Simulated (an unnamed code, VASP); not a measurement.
**HfMo in VASP and in the unnamed code**

Contents of INCAR:

```
PREC = Accurate
ENCUT = 600
EDIFF = 1E-7
ISMEAR = 0
SIGMA = 0.1
LREAL = F
LASPH = T
NELM = 60
ALGO = Fast
ISIF = 3
LWAVE = F
LCHARG = F
GGA = PE
IBRION = 2
NSW = 100
EDIFFG = -0.01
```

KPOINTS

```
regular mesh
0
Gamma
  20 20 12
```

Contents of POSCAR:

```
HfMo
1.0
    1.6712035000     -2.4724670000      0.0000000000
    1.6712035000      2.4724670000      0.0000000000
    0.0000000000      0.0000000000      4.4470110000
Hf Mo
1 1
Direct
    0.0000000000      0.0000000000      0.0000000000
    0.5000000000      0.5000000000      0.5000000000
```

Input for the unnamed code:

```yaml
crystal:
  lattice:
    - [1.6712035, -2.472467, 0.0]
    - [1.6712035, 2.472467, 0.0]
    - [0.0, 0.0, 4.447011]
  atoms:
    - { symbol: Hf, position: [0.0, 0.0, 0.0] }
    - { symbol: Mo, position: [0.5, 0.5, 0.5] }
basis:
  ecutwfc: 420
kpoints:
  mp_grid: { grid: [20, 20, 12] }
hamiltonian:
  xc: pbe
scf:
  occupations: { method: gaussian, width: 0.1 }
output:
  forces: true
  stress: true
  eigenvalues: true
relax:
  adjacent_minimum: "off"
  f_tol: 0.01
  max_steps: 80
  cell: { stress_tol: 0.05 }
```

Alike in both runs: task relaxation of cell and atoms; functional PBE; k mesh 20 × 20 × 12; occupations gaussian, width 0.1 eV; no spin polarisation.

```csv
,VASP,unnamed code
version,VASP 6.6.1,unnamed code
potentials or method,"VASP PAW PBE potentials, release 64 (Hf_pv, Mo_sv)","scalar-relativistic, plane waves, PAW"
plane-wave cutoff (eV),600,420
valence electrons in the cell,24,40
```

VASP gave:

* gap on the k mesh at the Fermi level, each at its own relaxed structure (eV): none
* relaxed volume (Å³/atom): 18.35
* relaxed length of the cell vector where the two differ most in proportion (Å): 4.462

Problem. What did the unnamed code give for the same quantities?

Solution. gap on the k mesh at the Fermi level, each at its own relaxed structure (eV): none; relaxed volume (Å³/atom): 18.39; relaxed length of the cell vector where the two differ most in proportion (Å): 4.472.

A gap of «none» marks a metal or a gap that the smearing closes. VASP's potentials hold 24 valence electrons a cell and the unnamed code's 40, so a difference there can come from the potentials and not from the codes.

Neither program's run includes spin-orbit coupling.

How long it took:

|  | VASP | unnamed code |
| --- | --- | --- |
| wall time | not given | 206 s |
| run on | 1 core | 1 thread |
| processor | Intel Xeon 6975P-C (Granite Rapids) | Arm Neoverse V2 |
| launch command | `mpirun -np 1 vasp_std > vasp.out` | `dft run input.yaml --threads 1 --pin off --max-ram 2560MiB --backend cpu --events-out ev --progress --plain --runs-dir out` |

Each run was timed once on a shared host, so it is rough. The unnamed code's time covers its whole relaxation, of 6 steps. The unnamed code was a development build. These times show the scale of the cost.
